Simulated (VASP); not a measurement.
# Si2SnGe (P-4m2) in VASP: single point with PBEsol

Aim: the single point of Si2SnGe with PBEsol.

Everything below comes from runs of VASP 6.6.1. Logs are shortened: lines on timing, memory, paths and dates and some standing lists are left out, and cuts for length are marked.

**1. The cell of the first run**

Symmetry: P-4m2, No. 115, tetragonal system. The conventional cell has a = 4.073 Å, b = 4.073 Å, c = 5.793 Å, α = 90.00°, β = 90.00°, γ = 90.00°. Within 3.2 Å of Si (site symmetry 2mm) lie 2 Ge at 2.44 Å and 2 Sn at 2.56 Å. Sn (site symmetry -4m2) has 4 Si at 2.56 Å within 3.4 Å. Ge (site symmetry -4m2) has 4 Si at 2.44 Å within 3.2 Å.

**2. Single point, PBEsol**

File INCAR:

```
PREC = Accurate ; ENCUT = 520
EDIFF = 1E-7 ; ISMEAR = 0
SIGMA = 0.01 ; LREAL = F
LASPH = T ; NELM = 80
ALGO = Normal ; ISIF = 2
LWAVE = F ; LCHARG = T
GGA = PS ; LELF = T
LVHAR = T ; NBANDS = 26
```

File KPOINTS:

```
Automatic mesh
0
Gamma
  12 12 6
```

File POSCAR:

```
Si2SnGe
1.0
    4.0732220679      0.0000000000      0.0000000000
    0.0000000000      4.0732220679      0.0000000000
    0.0000000000      0.0000000000      5.7926763123
Si Sn Ge
2 1 1
Direct
    0.5000000000      0.0000000000      0.7687049811
    0.0000000000      0.5000000000      0.2312950189
    0.0000000000      0.0000000000      0.5000000000
    0.5000000000      0.5000000000      0.0000000000
```

Potentials or basis: VASP PAW PBE potentials, release 64 (Si, Sn_d, Ge_d).

The run is started by

```bash
> cat potpaw_PBE.64/Si/POTCAR potpaw_PBE.64/Sn_d/POTCAR potpaw_PBE.64/Ge_d/POTCAR > POTCAR
> mpirun -np 1 vasp_std > vasp.out
```

OUTCAR:

```text
PREC = Accurate
   ENCUT = 520
   EDIFF = 1E-7
   ISMEAR = 0
   LREAL = F
   LASPH = T
   NELM = 80
   ISIF = 2
   GGA = PS

 ion  position               nearest neighbor table
   1  0.500  0.000  0.769-   4 2.44   4 2.44   3 2.56   3 2.56
   2  0.000  0.500  0.231-   4 2.44   4 2.44   3 2.56   3 2.56
   3  0.000  0.000  0.500-   1 2.56   2 2.56   2 2.56   1 2.56
   4  0.500  0.500  0.000-   1 2.44   2 2.44   1 2.44   2 2.44

  LATTYP: Found a simple tetragonal cell.
 ALAT       =     4.0732220679
 C/A-ratio  =     1.4221361408

  Lattice vectors:

 A1 = (   4.0732220679,   0.0000000000,   0.0000000000)
 A2 = (   0.0000000000,   4.0732220679,   0.0000000000)
 A3 = (   0.0000000000,   0.0000000000,   5.7926763123)

Analysis of symmetry for initial positions (statically):
=====================================================================
 Subroutine PRICEL returns:
 Original cell was already a primitive cell.

 Routine SETGRP: Setting up the symmetry group for a
 simple tetragonal supercell.

 Subroutine GETGRP returns: Found  8 space group operations
 (whereof  8 operations were pure point group operations)
 out of a pool of 16 trial point group operations.

The static configuration has the point symmetry D_2d.

Analysis of symmetry for dynamics (positions and initial velocities):
=====================================================================
 Subroutine PRICEL returns:
 Original cell was already a primitive cell.

 Routine SETGRP: Setting up the symmetry group for a
 simple tetragonal supercell.

 Subroutine GETGRP returns: Found  8 space group operations
 (whereof  8 operations were pure point group operations)
 out of a pool of 16 trial point group operations.

The dynamic configuration has the point symmetry D_2d.

 Subroutine INISYM returns: Found  8 space group operations
 (whereof  8 operations are pure point group operations),
 and found     1 'primitive' translations

----------------------------------------------------------------------------------------

                                     Primitive cell

  volume of cell :      96.1071

  direct lattice vectors                    reciprocal lattice vectors
     4.073222068  0.000000000  0.000000000     0.245505888  0.000000000  0.000000000
     0.000000000  4.073222068  0.000000000     0.000000000  0.245505888  0.000000000
     0.000000000  0.000000000  5.792676312     0.000000000  0.000000000  0.172631776

  length of vectors
     4.073222068  4.073222068  5.792676312     0.245505888  0.245505888  0.172631776

  position of ions in fractional coordinates (direct lattice)
     0.500000000  0.000000000  0.768704981
     0.000000000  0.500000000  0.231295019
     0.000000000  0.000000000  0.500000000
     0.500000000  0.500000000  0.000000000

  ion indices of the primitive-cell ions
   primitive index   ion index
                 1           1
                 2           2
                 3           3
                 4           4

----------------------------------------------------------------------------------------

 KPOINTS: Automatic mesh

Automatic generation of k-mesh.
 Grid dimensions read from file:
 generate k-points for:   12   12    6

 Generating k-lattice:

  Cartesian coordinates                     Fractional coordinates (reciprocal lattice)
     0.020458824  0.000000000  0.000000000     0.083333333  0.000000000  0.000000000
     0.000000000  0.020458824  0.000000000     0.000000000  0.083333333  0.000000000
     0.000000000  0.000000000  0.028771963     0.000000000  0.000000000  0.166666667

  Length of vectors
     0.020458824  0.020458824  0.028771963

  Shift w.r.t. Gamma in fractional coordinates (k-lattice)
     0.000000000  0.000000000  0.000000000

 Subroutine IBZKPT returns following result:
 ===========================================

 Found    112 irreducible k-points:

 Following reciprocal coordinates:
            Coordinates               Weight
  0.000000  0.000000  0.000000      1.000000
  0.083333  0.000000  0.000000      4.000000
  0.166667  0.000000  0.000000      4.000000
  0.250000  0.000000  0.000000      4.000000
  0.333333  0.000000  0.000000      4.000000
  0.416667  0.000000  0.000000      4.000000
[... 16 lines left out ...]
  0.333333  0.333333  0.000000      4.000000
  0.416667  0.333333  0.000000      8.000000
 [... further k-points ...]
   k-points           NKPTS =    112   k-points in BZ     NKDIM =    112   number of bands    NBANDS=     26
   number of dos      NEDOS =    301   number of ions     NIONS =      4
   total plane-waves  NPLWV =  43200
   dimension x,y,z NGX =    30 NGY =   30 NGZ =   48
   dimension x,y,z NGXF=    60 NGYF=   60 NGZF=   96
   ions per type =               2   1   1
   NGX,Y,Z   is equivalent  to a cutoff of  12.24, 12.24, 13.78 a.u.
   NGXF,Y,Z  is equivalent  to a cutoff of  24.49, 24.49, 27.55 a.u.
 SYSTEM =  unknown system
   PREC   = accura    normal or accurate (medium, high low for compatibility)
   ISTART =      0    job   : 0-new  1-cont  2-samecut
   ICHARG =      2    charge: 1-file 2-atom 10-const
   ISPIN  =      1    spin polarized calculation?
   LNONCOLLINEAR =      F non collinear calculations
   LSORBIT =      F    spin-orbit coupling
   LASPH  =      T    aspherical Exc in radial PAW
   ENCUT  =  520.0 eV  38.22 Ry    6.18 a.u.   7.57  7.57 10.77*2*pi/ulx,y,z
   NELM   =     80;   NELMIN=  2; NELMDL= -5     # of ELM steps
   EDIFF  = 0.1E-06   stopping-criterion for ELM
   LREAL  =      F    real-space projection
   EDIFFG = 0.1E-05   stopping-criterion for IOM
   NSW    =      0    number of steps for IOM
   IBRION =     -1    ionic relax: 0-MD 1-quasi-New 2-CG
   NFREE  =      0    steps in history (QN), initial steepest desc. (CG)
   ISIF   =      2    stress and relaxation
   ISYM   =      2    0-nonsym 1-usesym 2-fastsym
   POTIM  = 0.5000    time-step for ionic-motion
   TEBEG  =    0.0;   TEEND  =   0.0 temperature during run
   PSTRESS=    0.0 pullay stress
   NELECT =      36.0000    total number of electrons
   NUPDOWN=      -1.0000    fix difference up-down
   EMIN   =  10.00;   EMAX   =-10.00  energy-range for DOS
   EFERMI =   0.00;   METHOD = LEGACY
   ISMEAR =     0;   SIGMA  =   0.01  broadening in eV -4-tet -1-fermi 0-gaus
   EFERMI_NEDOS =   21; number of points for ismear=-14 and -15
   IALGO  =     38    algorithm
   IMIX   =      4    mixing-type and parameters
     AMIX     =   0.40;   BMIX     =  1.00
     AMIX_MAG =   1.60;   BMIX_MAG =  1.00
  volume/ion in A,a.u.               =      24.03       162.14
  Fermi-wavevector in a.u.,A,eV,Ry     =   1.180114  2.230092 18.948403  1.392668
  Thomas-Fermi vector in A             =   2.316412
   LORBIT       =      0    0 simple, 1 ext, 2 COOP (PROOUT), +10 PAW based schemes
   GGA     = PS    functional components
   LHFCALC =     F    Hartree Fock is set to
   AEXX    =    0.0000 exact exchange contribution
   IVDW    =     0    specifies the selected vdW correction
   LEPSILON=     F    determine dielectric tensor
   LRPA    =     F    only Hartree local field effects (RPA)
 non-spin polarized calculation
 Gauss-broadening in eV      SIGMA  =   0.01
  energy-cutoff  :      520.00
  volume of cell :       96.11
 maximum number of plane-waves:      2616
   NGX = 15   NGY = 15   NGZ = 21

 number of electron      35.9999994 magnetization

 Free energy of the ion-electron system (eV)
  ---------------------------------------------------
  ext. energy  EPLUGINS =         0.00000000
  ---------------------------------------------------
  free energy    TOTEN  =       -20.21781528 eV

  energy without entropy =      -20.21781528  energy(sigma->0) =      -20.21781528

 E-fermi :   5.7350     XC(G=0):  -9.5882

 val. band max:        5.6755574238   @ k =   0.0000   0.0000   0.0000
 cond. band min:       5.7956851960   @ k =   0.5000   0.0000   0.5000
 fundamental gap:      0.1201277722
 Fermi energy:         5.7349673201

 k-point     1 :       0.0000    0.0000    0.0000
  band No.  band energies     occupation
      1     -18.9320      2.00000
      2     -18.9280      2.00000
      3     -18.9280      2.00000
      4     -18.9129      2.00000
      5     -18.9009      2.00000
      6     -15.6062      2.00000
[... 18 lines left out ...]
     25      11.9062      0.00000
     26      13.6451      0.00000

 k-point     2 :       0.0833    0.0000    0.0000
  band No.  band energies     occupation
      1     -18.9317      2.00000
      2     -18.9281      2.00000
      3     -18.9279      2.00000
      4     -18.9128      2.00000
      5     -18.9010      2.00000
      6     -15.6047      2.00000
[... 18 lines left out ...]
     25      12.1851      0.00000
     26      13.2494      0.00000

 k-point     3 :       0.1667    0.0000    0.0000
  band No.  band energies     occupation
      1     -18.9309      2.00000
      2     -18.9284      2.00000
      3     -18.9279      2.00000
      4     -18.9124      2.00000
      5     -18.9012      2.00000
      6     -15.6005      2.00000
[... 18 lines left out ...]
     25      12.5566      0.00000
     26      12.8134      0.00000

 k-point     4 :       0.2500    0.0000    0.0000
  band No.  band energies     occupation
      1     -18.9302      2.00000
      2     -18.9285      2.00000
      3     -18.9279      2.00000
      4     -18.9119      2.00000
      5     -18.9016      2.00000
      6     -15.5951      2.00000
[... 18 lines left out ...]
     25      12.0087      0.00000
     26      12.5642      0.00000
[... 496 lines left out ...]
      1     -18.9304      2.00000
      2     -18.9292      2.00000
      3     -18.9240      2.00000
      4     -18.9103      2.00000
      5     -18.9031      2.00000
      6     -15.5846      2.00000
[... 18 lines left out ...]
     25      12.7179      0.00000
     26      13.1247      0.00000

 k-point    23 :       0.3333    0.3333    0.0000
  band No.  band energies     occupation
      1     -18.9300      2.00000
      2     -18.9298      2.00000
      3     -18.9238      2.00000
      4     -18.9104      2.00000
      5     -18.9031      2.00000
      6     -15.5827      2.00000
[... 18 lines left out ...]
     25      12.2944      0.00000
     26      12.6344      0.00000

 k-point    24 :       0.4167    0.3333    0.0000
  band No.  band energies     occupation
      1     -18.9303      2.00000
      2     -18.9298      2.00000
      3     -18.9229      2.00000
      4     -18.9101      2.00000
      5     -18.9034      2.00000
      6     -15.5836      2.00000
[... 18 lines left out ...]
     25      12.9500      0.00000
     26      13.2457      0.00000

 [... further k-points ...]

------------------------ aborting loop because EDIFF is reached ----------------------------------------

  FORCE on cell =-STRESS in cart. coord.  units (eV):
  Direction    XX          YY          ZZ          XY          YZ          ZX
  --------------------------------------------------------------------------------------
  -------------------------------------------------------------------------------------
  Total       -0.0253845     -0.0253845     -0.0259888      0.0000000      0.0000000      0.0000000
  in kB       -0.4231794     -0.4231794     -0.4332531      0.0000000      0.0000000      0.0000000
  external PRESSURE =      -0.4265373 kB  Pullay stress =       0.0000000 kB

 VOLUME and BASIS-vectors are now :
 -----------------------------------------------------------------------------
  energy-cutoff  :      520.00
  volume of cell :       96.11
      direct lattice vectors                 reciprocal lattice vectors
     4.073222068  0.000000000  0.000000000     0.245505888  0.000000000  0.000000000
     0.000000000  4.073222068  0.000000000     0.000000000  0.245505888  0.000000000
     0.000000000  0.000000000  5.792676312     0.000000000  0.000000000  0.172631776

 POSITION                                       TOTAL-FORCE (eV/Angst)
 -----------------------------------------------------------------------------------
      2.03661      0.00000      4.45286         0.000000      0.000000     -0.002747
      0.00000      2.03661      1.33982         0.000000      0.000000      0.002747
      0.00000      0.00000      2.89634         0.000000      0.000000      0.000000
      2.03661      2.03661      0.00000         0.000000     -0.000000      0.000000
 -----------------------------------------------------------------------------------
    total drift:                                0.000000      0.000000     -0.000000

  FREE ENERGIE OF THE ION-ELECTRON SYSTEM (eV)
  ---------------------------------------------------
  free  energy   TOTEN  =       -20.2178152847 eV

  energy  without entropy=      -20.2178152847  energy(sigma->0) =      -20.21781528
```

Wall time 2.8 min (1 thread of Intel Xeon Platinum 8488C (Sapphire Rapids), shared host); peak memory 0.4 GiB.

What came out:

```
Free energy            : -20.2178 eV
Pressure               : 0.0 GPa
Band gap on the k mesh : 0.12 eV (least direct gap 0.17 eV)
```

Forces in eV/Å, atoms in the order of the input:
```
Si   0.000  0.000 -0.003
Si   0.000  0.000  0.003
Sn   0.000  0.000  0.000
Ge   0.000  0.000  0.000
```

Levels at points of the mesh, in eV from the valence-band top:
| k point | band 16 | band 17 | band 18 | band 19 | band 20 | band 21 |
| --- | --- | --- | --- | --- | --- | --- |
| (0.00, 0.00, 0.00) | -0.13 | 0.00 | 0.00 | 0.17 | 0.57 | 1.38 |
| (0.50, 0.00, 0.00) | -3.65 | -1.89 | -1.04 | 1.41 | 2.47 | 4.19 |
| (0.50, 0.50, 0.00) | -2.96 | -2.96 | -2.76 | 0.40 | 0.62 | 0.62 |
| (0.00, 0.00, 0.50) | -2.40 | -1.55 | -1.55 | 0.72 | 0.81 | 2.55 |
| (0.50, 0.00, 0.50) | -1.39 | -1.37 | -0.89 | 0.12 | 0.88 | 2.99 |
| (0.50, 0.50, 0.50) | -3.82 | -3.76 | -3.72 | 3.69 | 4.00 | 4.00 |

Caveat: semilocal functionals underestimate gaps, and a narrow one can read as zero; the PAW data sets were made with another functional, which shifts forces and pressure a little; spin-orbit coupling is left out, which moves the levels of the heavy elements.
